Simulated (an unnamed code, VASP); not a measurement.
**Two plane-wave programs on HfB**

```
Hf B
1.0
     0.00000    2.31000    2.31000
     2.31000    0.00000    2.31000
     2.31000    2.31000    0.00000
Hf B
1 1
Direct
  0.50000 0.50000 0.50000
  0.00000 0.00000 0.00000
```

Alike in both runs: task relaxation of cell and atoms; functional PBE-based screened hybrid with a share of 0.25 of exact exchange and HFSCREEN = 0.3; k mesh 5 × 5 × 5; occupations fermi-dirac, width 0.05 eV; no spin polarisation.

|  | VASP | unnamed code |
| --- | --- | --- |
| version | VASP 6.6.1 | unnamed code |
| potentials or method | VASP PAW PBE potentials, release 64 (Hf_pv, B) | unnamed-code PAW |
| plane-wave cutoff (eV) | 600 | 420 |
| valence electrons in the cell | 13 | 29 |

```tsv
	VASP	unnamed code	unnamed code less VASP
gap on the k mesh at the Fermi level, each at its own relaxed structure (eV)	none	none	-
relaxed volume (Å³/atom)	13.98	14.12	+0.131
relaxed length of the cell vector where the two differ most in proportion (Å)	3.407	3.418	+0.0106
```

VASP's potentials were made for PBE, not for PBE-based screened hybrid. A gap of «none» marks a metal or a gap that the smearing closes. VASP's potentials hold 13 valence electrons a cell and the unnamed code's 29, so a difference there can come from the potentials and not from the codes.

The k mesh is coarse, so the values compare programs but aren't converged. Spin-orbit coupling is off throughout. Noted on the unnamed code's run: the plane-wave basis is chosen anew once the cell has moved, so the energies of steps on either side of that aren't comparable.

Time and hardware:

- unnamed code: 68 s of wall time on 1 NVIDIA H100 GPU, with 2 threads of an AMD EPYC 7R13 (Zen 3).

Each time is that of a single run on a host shared with other jobs, which can slow it. The unnamed code's time covers its whole relaxation, of 7 steps. The unnamed code was a development build. These times show the scale of the cost.
